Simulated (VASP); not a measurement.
A run of VASP 6.6.1:

INCAR

```
SYSTEM = Be3Se2S
PREC     = Accurate       ! precision mode
ENCUT    = 600            ! plane-wave cutoff, eV
EDIFF    = 1E-7           ! SCF threshold, eV
ISMEAR   = 0              ! smearing method
SIGMA    = 0.15           ! smearing width, eV
LREAL    = .FALSE.        ! projectors in reciprocal space
LASPH    = .TRUE.         ! aspherical terms in the spheres
NELM     = 120            ! most SCF steps
ALGO     = Normal         ! electronic algorithm
ISIF     = 3              ! what is computed and relaxed
LWAVE    = .FALSE.        ! write WAVECAR
LCHARG   = .FALSE.        ! write CHGCAR
GGA      = PE             ! functional
IBRION   = 2              ! ionic algorithm
NSW      = 36             ! ionic steps
EDIFFG   = -0.08          ! ionic threshold
GGA_COMPAT= .FALSE.      
NELMIN   = 4
```

The input KPOINTS:

```
Automatic mesh
0
G
  3 3 3
  0 0 0
```

File POSCAR:

```
Be3Se2S
1.0
   -2.5925385400      2.5925385400      4.2069195600
    2.5925385400     -2.5925385400      4.2069195600
    2.5925385400      2.5925385400     -4.2069195600
Be Se S
3 2 1
Direct
    0.5000000000      0.0000000000      0.5000000000
    0.0000000000      0.5000000000      0.5000000000
    0.5000000000      0.5000000000      0.0000000000
    0.2682614400      0.2682614400      0.0000000000
    0.7317385600      0.7317385600      0.0000000000
    0.0000000000      0.0000000000      0.0000000000
```

Potentials or basis: VASP PAW PBE potentials, release 64 (Be, Se, S).

The run is started by

```sh
$ cat potpaw_PBE.64/Be/POTCAR potpaw_PBE.64/Se/POTCAR potpaw_PBE.64/S/POTCAR > POTCAR
$ mpirun -np 1 vasp_std > vasp.out
```

Hardware: 1 thread of Intel(R) Xeon(R) Processor (Emerald Rapids) (shared host).

Q: How long does it take, and how much memory?

A: Wall time 5 min on 1 thread of Intel(R) Xeon(R) Processor (Emerald Rapids), with other jobs on the host, peak memory 0.34 GiB. Counts: scf iterations 156, k points 6, ion steps 15.
